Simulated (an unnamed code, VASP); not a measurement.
**Two plane-wave programs on Ir**

```
CELL_PARAMETERS angstrom
2.69700 0.00000 0.00000
-1.34850 2.33567 0.00000
0.00000 0.00000 8.81118
ATOMIC_POSITIONS crystal
Ir 0.00000 0.00000 0.00000
Ir 0.00000 0.00000 0.50000
Ir 0.33333 0.66667 0.25000
Ir 0.66667 0.33333 0.75000
```

Alike in both runs: functional LDA; k mesh 13 × 13 × 4; occupations fermi-dirac, width 0.1 eV; no spin polarisation.

The unnamed code relaxed the structure, and its values are those at the end. VASP's run is a single point on that final structure, the one shown.

```csv
,VASP,unnamed code
version,VASP 6.6.1,unnamed code
potentials or method,"VASP PAW LDA potentials, release 64 (Ir), cutoff 500 eV","plane waves (420 eV) with PAW, scalar-relativistic"
valence electrons in the cell,36,68
```

VASP gave:

- pressure (GPa): 2.6

Task: Estimate the unnamed code's values.

Result: Pressure (GPa): 0.0.

LDA's correlation is that of Perdew and Zunger in VASP and of Perdew and Wang (1992) in the unnamed code. VASP's potentials hold 36 valence electrons a cell and the unnamed code's 68, so a difference there can come from the potentials and not from the codes.

Neither program's run includes spin-orbit coupling.
